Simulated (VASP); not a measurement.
TiSi, 2 atoms in the cell. The typed cell holds 2 atoms: a = 2.768 Å, b = 2.796 Å, c = 3.779 Å, α = 90.12°, β = 90.23°, γ = 98.28°. 

```yaml
Program: VASP 6.6.1
Task: single point
Functional: PBEsol
Potentials_or_basis: VASP PAW PBE potentials, release 64 (Ti_sv, Si)
Cutoff: 520 eV
k_mesh: 6 × 6 × 4
Occupations: gaussian, width 0.1 eV
Spin: no spin polarisation
Dipole_correction: no
Further_INCAR_settings: ALGO = Normal; EDIFF = 1e-07; NBANDS = 15
```

Potentials or basis: VASP PAW PBE potentials, release 64 (Ti_sv, Si).

Command:

```console
$ cat potpaw_PBE.64/Ti_sv/POTCAR potpaw_PBE.64/Si/POTCAR > POTCAR
$ mpirun -np 1 vasp_std > vasp.out
```

Hardware: 1 thread of Intel Xeon 8259CL (shared host).

Task: How long does it take, and how much memory?

Result: Wall time 36 s on 1 thread of Intel Xeon 8259CL (shared host), peak memory 0.16 GiB. Counts: scf iterations 14, k points 76.
